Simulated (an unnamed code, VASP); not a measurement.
CrGe15: VASP beside the unnamed code

```
Cr Ge
1.0
     0.00000    5.65754    5.65754
     5.65754    0.00000    5.65754
     5.65754    5.65754    0.00000
Cr Ge
1 15
Direct
  0.00000 0.00000 0.00000
  0.00064 0.00064 0.49936
  0.00064 0.49936 0.00064
  0.00064 0.49936 0.49936
  0.49936 0.00064 0.00064
  0.49936 0.00064 0.49936
  0.49936 0.49936 0.00064
  0.50000 0.50000 0.50000
  0.12714 0.12714 0.12714
  0.12714 0.12714 0.61859
  0.12714 0.61859 0.12714
  0.12508 0.62497 0.62497
  0.61859 0.12714 0.12714
  0.62497 0.12508 0.62497
  0.62497 0.62497 0.12508
  0.62497 0.62497 0.62497
```

Alike in both runs: task single point; functional PBEsol; k mesh 3 × 3 × 3; occupations gaussian, width 0.05 eV; collinear spin; Hubbard terms Cr d U = 3.0 eV.

|  | VASP | unnamed code |
| --- | --- | --- |
| version | VASP 6.6.1 | unnamed code |
| potentials or method | VASP PAW PBE potentials, release 64 (Cr_pv, Ge_d) | scalar-relativistic, plane waves, PAW |
| plane-wave cutoff (eV) | 520 | 420 |
| valence electrons in the cell | 222 | 224 |

|  | VASP | unnamed code | unnamed code less VASP |
| --- | --- | --- | --- |
| gap on the k mesh at the Fermi level (eV) | none | none | - |
| pressure (GPa) | 1.5 | 1.7 | +0.14 |
| rms of the force components (eV/Å) | 0.024 | 0.002 | -0.0215 |
| net moment per atom (μB) | 0.30 | 0.30 | 0.000 |
| size of the moment on the site where the two differ most (μB) | 3.96 | 3.70 | -0.252 |

VASP's potentials were made for PBE, not for PBEsol. Site moments also hang on the region over which each program counts them. The programs project onto different local orbitals, so the same U acts differently, and such runs can settle in different states. Atom by atom the forces differ by 0.023 eV/Å (rms over components). A gap of «none» marks a metal or a gap that the smearing closes. VASP's potentials hold 222 valence electrons a cell and the unnamed code's 224, so a difference there can come from the potentials and not from the codes. The unnamed code's warnings: filled band counts differ across k points, specified occupation not kept, symmetry narrowed by occupation matrices.

How long it took:

|  | VASP | unnamed code |
| --- | --- | --- |
| wall time | not given | 46 s |
| run on | 1 core | 4 threads |
| processor | Intel Xeon 8481C | Intel Xeon 6975P-C (Granite Rapids) |
| launch command | `mpirun -np 1 vasp_std > vasp.out` | `dft run input.yaml --threads 4 --pin off --max-ram 8192MiB --backend cpu --events-out ev --progress --plain --runs-dir out` |

Each time is that of a single run on a host shared with other jobs, which can slow it. A run may also have computed things that aren't shown. The unnamed code was a development build.
